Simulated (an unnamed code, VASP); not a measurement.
# Two plane-wave programs on Rh

Contents of POSCAR:

```
Rh
1.0
    2.4580591709      0.0000000000      0.0000000000
    0.0000000000      2.4580591709      0.0000000000
    0.0000000000      0.0000000000      2.4580591709
Rh
1
Direct
    0.0000000000      0.0000000000      0.0000000000
```

INCAR.step1

```
ALGO     = Normal         # electronic algorithm
EDIFF    = 1E-5           # SCF threshold, eV
EDIFFG   = -0.005         # ionic threshold
ENCUT    = 680            # plane-wave cutoff, eV
GGA      = PE             # functional
GGA_COMPAT= False        
IBRION   = 2              # ionic algorithm
ISIF     = 3              # what is computed and relaxed
ISMEAR   = -1             # smearing method
LASPH    = True           # aspherical terms in the spheres
LCHARG   = False          # write CHGCAR
LREAL    = False          # projectors in reciprocal space
LWAVE    = True           # write WAVECAR
NELM     = 120            # most SCF steps
NELMIN   = 4            
NSW      = 100            # ionic steps
PREC     = Accurate       # precision mode
SIGMA    = 0.1            # smearing width, eV
```

The input INCAR.step2:

```
ALGO     = Normal         # electronic algorithm
EDIFF    = 1E-7           # SCF threshold, eV
EDIFFG   = -0.01          # ionic threshold
ENCUT    = 680            # plane-wave cutoff, eV
GGA_COMPAT= False        
IBRION   = 2              # ionic algorithm
ISIF     = 3              # what is computed and relaxed
ISMEAR   = -1             # smearing method
ISTART   = 1            
LASPH    = True           # aspherical terms in the spheres
LCHARG   = False          # write CHGCAR
LMIXTAU  = True         
LREAL    = False          # projectors in reciprocal space
LWAVE    = False          # write WAVECAR
METAGGA  = R2SCAN         # meta-GGA
NELM     = 120            # most SCF steps
NELMIN   = 4            
NSW      = 80             # ionic steps
PREC     = Accurate       # precision mode
SIGMA    = 0.1            # smearing width, eV
```

Contents of KPOINTS:

```
k-points
0
Gamma
  13 13 13
```

Input for the unnamed code:

```yaml
crystal:
  lattice:
    - [2.4580591709, 0.0, 0.0]
    - [0.0, 2.4580591709, 0.0]
    - [0.0, 0.0, 2.4580591709]
  atoms:
    - { symbol: Rh, position: [0.0, 0.0, 0.0] }
hamiltonian:
  xc: r2scan
  pseudopotentials:
    kind: paw
    paw:
      Rh: "pseudopotentials/Rh.paw"
basis:
  ecutwfc: 500
  fft_grid_basis: typed
kpoints:
  mp_grid: { grid: [13, 13, 13], shift: [0, 0, 0] }
magnetization:
  spin_polarized: false
scf:
  occupations: { method: fermi_dirac, width: 0.1 }
relax:
  max_steps: 60
  f_tol: 0.01
  cell: {}
output:
  write_density: true
  write_potential: true
  elf: true
  volumetric_format: npy
```

Alike in both runs: task relaxation of cell and atoms; functional r2SCAN; k mesh 13 × 13 × 13; occupations fermi-dirac, width 0.1 eV; no spin polarisation.

```csv
,VASP,unnamed code
version,VASP 6.6.1,unnamed code
potentials or method,"VASP PAW PBE potentials, release 64 (Rh_sv_GW)","plane waves (500 eV) with PAW, scalar-relativistic"
plane-wave cutoff (eV),680,500
valence electrons in the cell,17,17
```

|  | VASP | unnamed code | unnamed code less VASP |
| --- | --- | --- | --- |
| relaxed volume (Å³/atom) | 15.89 | 15.89 | -0.005 |
| relaxed length of the cell vector where the two differ most in proportion (Å) | 2.514 | 2.514 | -0.0002 |

VASP's potentials were made for PBE, not for r2SCAN.

Run times:

|  | unnamed code | VASP |
| --- | --- | --- |
| wall time | 17 s | not given |
| run on | 1 thread | 1 core |
| processor | Intel Xeon Platinum 8259CL (Skylake/Cascade Lake) | Intel Xeon Platinum 8488C (Sapphire Rapids) |
| launch command | `dft run input.yaml --threads 1 --pin off --max-ram 3584MiB --backend cpu --events-out ev --progress --plain --runs-dir out` | `mpirun -np 1 vasp_std > vasp.out` |

Each time is that of a single run on a host shared with other jobs, which can slow it. The unnamed code's time covers its whole relaxation, of 5 steps. The unnamed code was a development build.
